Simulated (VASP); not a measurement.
# Mg (Fm-3m) in VASP: notebook

The runs below take Mg through electric field gradients, with PBE.

Everything below comes from runs of VASP 6.6.1. Logs are shortened: lines on timing, memory, paths and dates and some standing lists are left out, and cuts for length are marked.

## Step 1: The cell of the first run

The structure is cubic, space group Fm-3m (No. 225). The conventional cell has a = 4.431 Å, b = 4.431 Å, c = 4.431 Å, α = 90.00°, β = 90.00°, γ = 90.00°. Within 4.1 Å of Mg (site symmetry m-3m) lie 12 Mg at 3.13 Å.

## Step 2: Electric field gradients, PBE (volume scaled by 0.9405)

File INCAR:

```
PREC     = Accurate       # precision mode
ENCUT    = 520            # plane-wave cutoff, eV
EDIFF    = 1E-8           # SCF threshold, eV
ISMEAR   = -1             # smearing method
SIGMA    = 0.08           # smearing width, eV
LREAL    = F              # projectors in reciprocal space
LASPH    = T              # aspherical terms in the spheres
NELM     = 100            # most SCF steps
ALGO     = Normal         # electronic algorithm
ISIF     = 2              # what is computed and relaxed
LWAVE    = F              # write WAVECAR
LCHARG   = F              # write CHGCAR
GGA      = PE             # functional
LEFG     = T            
NBANDS   = 7              # bands
```

File KPOINTS:

```
regular mesh
0
Gamma
  13 13 13
```

File POSCAR:

```
Mg
1.0
    0.0000000000      2.2154303148      2.2154303148
    2.2154303148      0.0000000000      2.2154303148
    2.2154303148      2.2154303148      0.0000000000
Mg
1
Direct
    0.0000000000      0.0000000000      0.0000000000
```

Potentials or basis: VASP PAW PBE potentials, release 64 (Mg).

Launch:

```bash
$ cat potpaw_PBE.64/Mg/POTCAR > POTCAR
$ mpirun -np 1 vasp_std > vasp.out
```

OUTCAR:

```text
PREC = Accurate
   ENCUT = 520
   EDIFF = 1E-8
   ISMEAR = -1
   LREAL = F
   LASPH = T
   NELM = 100
   ISIF = 2
   GGA = PE

 ion  position               nearest neighbor table
   1  0.000  0.000  0.000-

  LATTYP: Found a face centered cubic cell.
 ALAT       =     4.4308606296

  Lattice vectors:

 A1 = (   0.0000000000,   2.2154303148,   2.2154303148)
 A2 = (   2.2154303148,   0.0000000000,   2.2154303148)
 A3 = (   2.2154303148,   2.2154303148,   0.0000000000)

Analysis of symmetry for initial positions (statically):
=====================================================================
 Subroutine PRICEL returns:
 Original cell was already a primitive cell.

 Routine SETGRP: Setting up the symmetry group for a
 face centered cubic supercell.

 Subroutine GETGRP returns: Found 48 space group operations
 (whereof 48 operations were pure point group operations)
 out of a pool of 48 trial point group operations.

The static configuration has the point symmetry O_h .

Analysis of symmetry for dynamics (positions and initial velocities):
=====================================================================
 Subroutine PRICEL returns:
 Original cell was already a primitive cell.

 Routine SETGRP: Setting up the symmetry group for a
 face centered cubic supercell.

 Subroutine GETGRP returns: Found 48 space group operations
 (whereof 48 operations were pure point group operations)
 out of a pool of 48 trial point group operations.

The dynamic configuration has the point symmetry O_h .

 Subroutine INISYM returns: Found 48 space group operations
 (whereof 48 operations are pure point group operations),
 and found     1 'primitive' translations

----------------------------------------------------------------------------------------

                                     Primitive cell

  volume of cell :      21.7472

  direct lattice vectors                    reciprocal lattice vectors
     0.000000000  2.215430315  2.215430315    -0.225689789  0.225689789  0.225689789
     2.215430315  0.000000000  2.215430315     0.225689789 -0.225689789  0.225689789
     2.215430315  2.215430315  0.000000000     0.225689789  0.225689789 -0.225689789

  length of vectors
     3.133091598  3.133091598  3.133091598     0.390906181  0.390906181  0.390906181

  position of ions in fractional coordinates (direct lattice)
     0.000000000  0.000000000  0.000000000

  ion indices of the primitive-cell ions
   primitive index   ion index
                 1           1

----------------------------------------------------------------------------------------

 KPOINTS: regular mesh

Automatic generation of k-mesh.
 Grid dimensions read from file:
 generate k-points for:   13   13   13

 Generating k-lattice:

  Cartesian coordinates                     Fractional coordinates (reciprocal lattice)
    -0.017360753  0.017360753  0.017360753     0.076923077  0.000000000  0.000000000
     0.017360753 -0.017360753  0.017360753     0.000000000  0.076923077  0.000000000
     0.017360753  0.017360753 -0.017360753     0.000000000  0.000000000  0.076923077

  Length of vectors
     0.030069706  0.030069706  0.030069706

  Shift w.r.t. Gamma in fractional coordinates (k-lattice)
     0.000000000  0.000000000  0.000000000

 Subroutine IBZKPT returns following result:
 ===========================================

 Found     84 irreducible k-points:

 Following reciprocal coordinates:
            Coordinates               Weight
  0.000000  0.000000  0.000000      1.000000
  0.076923  0.000000  0.000000      8.000000
  0.153846  0.000000  0.000000      8.000000
  0.230769  0.000000  0.000000      8.000000
  0.307692  0.000000  0.000000      8.000000
  0.384615  0.000000  0.000000      8.000000
[... 16 lines left out ...]
  0.384615  0.153846  0.000000     24.000000
  0.461538  0.153846  0.000000     24.000000
 [... further k-points ...]
   k-points           NKPTS =     84   k-points in BZ     NKDIM =     84   number of bands    NBANDS=      7
   number of dos      NEDOS =    301   number of ions     NIONS =      1
   total plane-waves  NPLWV =  13824
   dimension x,y,z NGX =    24 NGY =   24 NGZ =   24
   dimension x,y,z NGXF=    48 NGYF=   48 NGZF=   48
   ions per type =               1
   NGX,Y,Z   is equivalent  to a cutoff of  12.73, 12.73, 12.73 a.u.
   NGXF,Y,Z  is equivalent  to a cutoff of  25.47, 25.47, 25.47 a.u.
 SYSTEM =  unknown system
   PREC   = accura    normal or accurate (medium, high low for compatibility)
   ISTART =      0    job   : 0-new  1-cont  2-samecut
   ICHARG =      2    charge: 1-file 2-atom 10-const
   ISPIN  =      1    spin polarized calculation?
   LNONCOLLINEAR =      F non collinear calculations
   LSORBIT =      F    spin-orbit coupling
   LASPH  =      T    aspherical Exc in radial PAW
   ENCUT  =  520.0 eV  38.22 Ry    6.18 a.u.   5.83  5.83  5.83*2*pi/ulx,y,z
   NELM   =    100;   NELMIN=  2; NELMDL= -5     # of ELM steps
   EDIFF  = 0.1E-07   stopping-criterion for ELM
   LREAL  =      F    real-space projection
   EDIFFG = 0.1E-06   stopping-criterion for IOM
   NSW    =      0    number of steps for IOM
   IBRION =     -1    ionic relax: 0-MD 1-quasi-New 2-CG
   NFREE  =      0    steps in history (QN), initial steepest desc. (CG)
   ISIF   =      2    stress and relaxation
   ISYM   =      2    0-nonsym 1-usesym 2-fastsym
   POTIM  = 0.5000    time-step for ionic-motion
   TEBEG  =    0.0;   TEEND  =   0.0 temperature during run
   PSTRESS=    0.0 pullay stress
   NELECT =       2.0000    total number of electrons
   NUPDOWN=      -1.0000    fix difference up-down
   EMIN   =  10.00;   EMAX   =-10.00  energy-range for DOS
   EFERMI =   0.00;   METHOD = LEGACY
   ISMEAR =    -1;   SIGMA  =   0.08  broadening in eV -4-tet -1-fermi 0-gaus
   EFERMI_NEDOS =   21; number of points for ismear=-14 and -15
   IALGO  =     38    algorithm
   IMIX   =      4    mixing-type and parameters
     AMIX     =   0.40;   BMIX     =  1.00
     AMIX_MAG =   1.60;   BMIX_MAG =  1.00
  volume/ion in A,a.u.               =      21.75       146.76
  Fermi-wavevector in a.u.,A,eV,Ry     =   0.738953  1.396418  7.429479  0.546051
  Thomas-Fermi vector in A             =   1.832999
   LORBIT       =      0    0 simple, 1 ext, 2 COOP (PROOUT), +10 PAW based schemes
   GGA     = PE    functional components
   LHFCALC =     F    Hartree Fock is set to
   AEXX    =    0.0000 exact exchange contribution
   IVDW    =     0    specifies the selected vdW correction
   LEPSILON=     F    determine dielectric tensor
   LRPA    =     F    only Hartree local field effects (RPA)
 non-spin polarized calculation
  energy-cutoff  :      520.00
  volume of cell :       21.75
 maximum number of plane-waves:       597
   NGX = 11   NGY = 11   NGZ = 11

 number of electron       2.0000000 magnetization

 Free energy of the ion-electron system (eV)
  ---------------------------------------------------
  ext. energy  EPLUGINS =         0.00000000
  ---------------------------------------------------
  free energy    TOTEN  =        -1.48917445 eV

  energy without entropy =       -1.48042493  energy(sigma->0) =       -1.48479969

 E-fermi :   2.8990     XC(G=0):  -8.6607

 val. band max:        2.8671910702   @ k =  -0.3077   0.3846   0.0769
 cond. band min:       2.9888393773   @ k =   0.4615   0.0769   0.0000
 fundamental gap:      0.1216483071
 Fermi energy:         2.8989841863

 k-point     1 :       0.0000    0.0000    0.0000
  band No.  band energies     occupation
      1      -4.2467      2.00000
      2      15.6100      0.00000
      3      15.6100      0.00000
      4      15.6100      0.00000
      5      17.8343      0.00000
      6      17.8343      0.00000
      7      17.8343      0.00000

 k-point     2 :       0.0769    0.0000    0.0000
  band No.  band energies     occupation
      1      -4.1103      2.00000
      2      13.7264      0.00000
      3      15.3417      0.00000
      4      15.3417      0.00000
      5      17.7127      0.00000
      6      18.3300      0.00000
      7      18.3300      0.00000

 k-point     3 :       0.1538    0.0000    0.0000
  band No.  band energies     occupation
      1      -3.7022      2.00000
      2      11.1260      0.00000
      3      14.8894      0.00000
      4      14.8894      0.00000
      5      17.3170      0.00000
      6      19.4539      0.00000
      7      19.4539      0.00000

 k-point     4 :       0.2308    0.0000    0.0000
  band No.  band energies     occupation
      1      -3.0261      2.00000
      2       8.6192      0.00000
      3      14.5379      0.00000
      4      14.5379      0.00000
      5      16.9528      0.00000
      6      18.1840      0.00000
      7      18.1840      0.00000

 k-point     5 :       0.3077    0.0000    0.0000
  band No.  band energies     occupation
      1      -2.0880      2.00000
      2       6.2892      0.00000
      3      14.3564      0.00000
      4      14.3564      0.00000
      5      16.7440      0.00000
      6      17.0548      0.00000
      7      17.0548      0.00000
[... 161 lines left out ...]
 k-point    22 :       0.3077    0.1538    0.0000
  band No.  band energies     occupation
      1      -2.2659      2.00000
      2       8.2007      0.00000
      3      12.2736      0.00000
      4      12.6738      0.00000
      5      13.8766      0.00000
      6      17.6561      0.00000
      7      20.7864      0.00000

 k-point    23 :       0.3846    0.1538    0.0000
  band No.  band energies     occupation
      1      -1.2480      2.00000
      2       5.9757      0.00000
      3      11.8121      0.00000
      4      12.1656      0.00000
      5      13.6152      0.00000
      6      19.3167      0.00000
      7      19.7550      0.00000

 k-point    24 :       0.4615    0.1538    0.0000
  band No.  band energies     occupation
      1       0.0160      2.00000
      2       3.9477      0.00000
      3      11.0072      0.00000
      4      12.2815      0.00000
      5      13.6877      0.00000
      6      18.8993      0.00000
      7      20.7007      0.00000

 [... further k-points ...]

------------------------ aborting loop because EDIFF is reached ----------------------------------------

  FORCE on cell =-STRESS in cart. coord.  units (eV):
  Direction    XX          YY          ZZ          XY          YZ          ZX
  --------------------------------------------------------------------------------------
  -------------------------------------------------------------------------------------
  Total        0.3193738      0.3193738      0.3193738      0.0000000      0.0000000      0.0000000
  in kB       23.5291166     23.5291166     23.5291166      0.0000000      0.0000000      0.0000000
  external PRESSURE =      23.5291166 kB  Pullay stress =       0.0000000 kB

 VOLUME and BASIS-vectors are now :
 -----------------------------------------------------------------------------
  energy-cutoff  :      520.00
  volume of cell :       21.75
      direct lattice vectors                 reciprocal lattice vectors
     0.000000000  2.215430315  2.215430315    -0.225689789  0.225689789  0.225689789
     2.215430315  0.000000000  2.215430315     0.225689789 -0.225689789  0.225689789
     2.215430315  2.215430315  0.000000000     0.225689789  0.225689789 -0.225689789

 POSITION                                       TOTAL-FORCE (eV/Angst)
 -----------------------------------------------------------------------------------
      0.00000      0.00000      0.00000        -0.000000     -0.000000     -0.000000
 -----------------------------------------------------------------------------------
    total drift:                               -0.000000      0.000000      0.000000

  FREE ENERGIE OF THE ION-ELECTRON SYSTEM (eV)
  ---------------------------------------------------
  free  energy   TOTEN  =        -1.4891744506 eV

  energy  without entropy=       -1.4804249305  energy(sigma->0) =       -1.48479969

 Electric field gradients (V/A^2)
---------------------------------------------------------------------
 ion       V_xx      V_yy      V_zz      V_xy      V_xz      V_yz
---------------------------------------------------------------------
   1       0.000     0.000    -0.000     0.000     0.000     0.000
---------------------------------------------------------------------

 Electric field gradients after diagonalization (V/A^2)
 (convention: |V_zz| > |V_xx| > |V_yy|)
----------------------------------------------------------------------
 ion       V_xx      V_yy      V_zz     asymmetry (V_yy - V_xx)/ V_zz
----------------------------------------------------------------------
   1      -0.000    -0.000     0.000       0.000
----------------------------------------------------------------------

           NMR quadrupolar parameters

 Cq : quadrupolar parameter    Cq=e*Q*V_zz/h
 eta: asymmetry parameters     (V_yy - V_xx)/ V_zz
 Q  : nuclear electric quadrupole moment in mb (millibarn)
----------------------------------------------------------------------
 ion       Cq(MHz)       eta       Q (mb)
----------------------------------------------------------------------
   1       0.000       0.000       1.000
----------------------------------------------------------------------
```

It took 6.1 s on 1 thread of Intel Xeon Platinum 8375C at 2.90GHz (Ice Lake), shared host; peak memory 0.14 GiB.

What came out:

```yaml
Free_energy: -1.4892 eV
Pressure: 2.4 GPa
Band_gap_on_the_k_mesh: zero (band 1 reaches 3.73 eV, above the bottom of band 2 at 1.87 eV)
```

Caveat: the cell differs from its parent crystal (volume scaled by 0.9405); without QUAD_EFG the Cq values of the log hold for a quadrupole moment of 1 mb, not for the nuclei.

## Step 3: Electric field gradients, PBE

This run uses another cell than the first one, of 23.12 Å³/atom, 1.063 times its volume.

File INCAR:

```
PREC = Accurate
ENCUT = 520
EDIFF = 1E-8
ISMEAR = -1
SIGMA = 0.08
LREAL = F
LASPH = T
NELM = 100
ALGO = Normal
ISIF = 2
LWAVE = F
LCHARG = F
GGA = PE
LEFG = T
NBANDS = 7
```

KPOINTS is that of step 2.

File POSCAR:

```
Mg
1.0
    0.0000000000      2.2611974869      2.2611974869
    2.2611974869      0.0000000000      2.2611974869
    2.2611974869      2.2611974869      0.0000000000
Mg
1
Direct
    0.0000000000      0.0000000000      0.0000000000
```

Potentials or basis: VASP PAW PBE potentials, release 64 (Mg).

Launch:

```bash
$ cat potpaw_PBE.64/Mg/POTCAR > POTCAR
$ mpirun -np 1 vasp_std > vasp.out
```

OUTCAR:

```text
PREC = Accurate
   ENCUT = 520
   EDIFF = 1E-8
   ISMEAR = -1
   LREAL = F
   LASPH = T
   NELM = 100
   ISIF = 2
   GGA = PE

 ion  position               nearest neighbor table
   1  0.000  0.000  0.000-

  LATTYP: Found a face centered cubic cell.
 ALAT       =     4.5223949738

  Lattice vectors:

 A1 = (   0.0000000000,   2.2611974869,   2.2611974869)
 A2 = (   2.2611974869,   0.0000000000,   2.2611974869)
[... 445 lines left out ...]
    total drift:                                0.000000     -0.000000     -0.000000

  FREE ENERGIE OF THE ION-ELECTRON SYSTEM (eV)
  ---------------------------------------------------
  free  energy   TOTEN  =        -1.4983323015 eV

  energy  without entropy=       -1.4891315621  energy(sigma->0) =       -1.49373193

 Electric field gradients (V/A^2)
---------------------------------------------------------------------
 ion       V_xx      V_yy      V_zz      V_xy      V_xz      V_yz
---------------------------------------------------------------------
   1      -0.000    -0.000     0.000    -0.000    -0.000    -0.000
---------------------------------------------------------------------

 Electric field gradients after diagonalization (V/A^2)
 (convention: |V_zz| > |V_xx| > |V_yy|)
----------------------------------------------------------------------
 ion       V_xx      V_yy      V_zz     asymmetry (V_yy - V_xx)/ V_zz
----------------------------------------------------------------------
   1       0.000     0.000    -0.000       0.000
----------------------------------------------------------------------

           NMR quadrupolar parameters

 Cq : quadrupolar parameter    Cq=e*Q*V_zz/h
 eta: asymmetry parameters     (V_yy - V_xx)/ V_zz
 Q  : nuclear electric quadrupole moment in mb (millibarn)
----------------------------------------------------------------------
 ion       Cq(MHz)       eta       Q (mb)
----------------------------------------------------------------------
   1      -0.000       0.000       1.000
----------------------------------------------------------------------
```

stdout:

```text
POSCAR found type information on POSCAR Mg
 POSCAR found :  1 types and       1 ions
 scaLAPACK will be used
 LDA part: xc-table for (Slater+PW92), standard interpolation
 POSCAR, INCAR and KPOINTS ok, starting setup
 FFT: planning ... GRIDC
 FFT: planning ... GRID_SOFT
 FFT: planning ... GRID
 WAVECAR not read
 entering main loop
ion   1
```

Wall time 7.5 s (1 thread of Intel Xeon Platinum 8375C at 2.90GHz (Ice Lake), shared host); peak memory 0.14 GiB.

Results:

```
Free energy            : -1.4983 eV
Pressure               : -0.1 GPa
Band gap on the k mesh : zero (band 1 reaches 3.39 eV, above the bottom of band 2 at 1.55 eV)
```

Levels at points of the mesh, in eV from the Fermi level:
```csv
k point,band 1,band 2,band 3,band 4,band 5,band 6
"(0.00, 0.00, 0.00)",-6.89,12.32,12.32,12.32,14.21,14.21
```

Caveat: without QUAD_EFG the Cq values of the log hold for a quadrupole moment of 1 mb, not for the nuclei.

(Part 1 of 2 ends here.)
